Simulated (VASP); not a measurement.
Here is a VASP 6.6.1 calculation.

INCAR

```
SYSTEM = KNaHCl
PREC = Accurate
ENCUT = 500
EDIFF = 1E-6
ISMEAR = 0
SIGMA = 0.15
LREAL = .FALSE.
LASPH = .TRUE.
NELM = 120
ALGO = Normal
ISIF = 2
LWAVE = .FALSE.
LCHARG = .TRUE.
GGA = PE
LELF = .TRUE.
LVHAR = .TRUE.
NBANDS = 20
GGA_COMPAT = .FALSE.
```

File KPOINTS:

```
Automatic mesh
0
G
  4 4 3
  0 0 0
```

The input POSCAR:

```
KNaHCl
1.0
    4.1988973151      0.0000000000      0.0000000000
   -2.0994486575      3.6363517427      0.0000000000
    0.0000000000      0.0000000000      7.2748802528
K Na H Cl
1 1 1 1
Direct
    0.6666666667      0.3333333333      0.3420224938
    0.0000000000      0.0000000000      0.9310643644
    0.3333333333      0.6666666667      0.0670818560
    0.0000000000      0.0000000000      0.5753313057
```

Potentials or basis: VASP PAW PBE potentials, release 64 (K_sv, Na_pv, H, Cl).

Launch:

```console
$ cat potpaw_PBE.64/K_sv/POTCAR potpaw_PBE.64/Na_pv/POTCAR potpaw_PBE.64/H/POTCAR potpaw_PBE.64/Cl/POTCAR > POTCAR
$ mpirun -np 1 vasp_std > vasp.out
```

Q: Predict the pressure.

A: -0.1 GPa.

Q: What does it give for the largest force?

A: 0.011 eV/Å.

Q: What does it give for the band gap on the k mesh?

A: 4.02 eV.

Stress tensor (GPa, compression positive):
```
-0.10  0.00  0.00
 0.00 -0.10  0.00
 0.00  0.00  0.05
```

Caveat: the k points lie up to 0.43 Å⁻¹ apart; an odd mesh through Γ misses points on the zone boundary, where band edges can lie.

The PBE single point behind this (4 atoms in its input) took 39 s of wall time on one MPI rank of Intel Xeon 8259CL. The host was shared with other jobs, which can slow a run.
